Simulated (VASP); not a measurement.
Set up this calculation in VASP 6.6.1, as the native input.

```
Task                   : single point
Functional             : PBE
Potentials or basis    : VASP PAW PBE potentials, release 64 (Li_sv, Bi_d, Se)
Cutoff                 : 520 eV
k mesh                 : 8 × 8 × 8
Occupations            : fermi-dirac, width 0.02 eV
Spin                   : no spin polarisation
Dipole correction      : no
Further INCAR settings : ALGO = Normal; EDIFF = 1e-06; NBANDS = 23
```

The structure of LiBiSe2 lies in POSCAR:

```
LiBiSe2
1.0
    2.0698498512      1.1950283688      6.6217657026
   -2.0698498512      1.1950283688      6.6217657026
    0.0000000000     -2.3900567376      6.6217657026
Li Bi Se
1 1 2
Direct
    1.0000000000      0.0000000000      0.0000000000
    0.5000000000      0.5000000000      0.5000000000
    0.2550503263      0.2550503263      0.2550503263
    0.7449496737      0.7449496737      0.7449496737
```

One way to write it, as run:

INCAR

```
  PREC = Accurate
  ENCUT = 520
  EDIFF = 1E-6
  ISMEAR = -1
  SIGMA = 0.02
  LREAL = False
  LASPH = True
  NELM = 80
  ALGO = Normal
  ISIF = 2
  LWAVE = False
  LCHARG = False
  GGA = PE
  NBANDS = 23
```

KPOINTS

```
regular mesh
0
Gamma
  8 8 8
```

Potentials or basis: VASP PAW PBE potentials, release 64 (Li_sv, Bi_d, Se).

Run with:

```console
$ cat potpaw_PBE.64/Li_sv/POTCAR potpaw_PBE.64/Bi_d/POTCAR potpaw_PBE.64/Se/POTCAR > POTCAR
$ mpirun -np 1 vasp_std > vasp.out
```

Results of the run:

The largest force is 0.004 eV/Å. The band gap on the k mesh is 1.01 eV.

Caveat: spin-orbit coupling is left out, which moves the levels of the heavy elements.

Wall time 6.6 min on 1 thread of Intel(R) Xeon(R) Platinum 8488C (Sapphire Rapids), with other jobs on the host, peak memory 0.48 GiB.
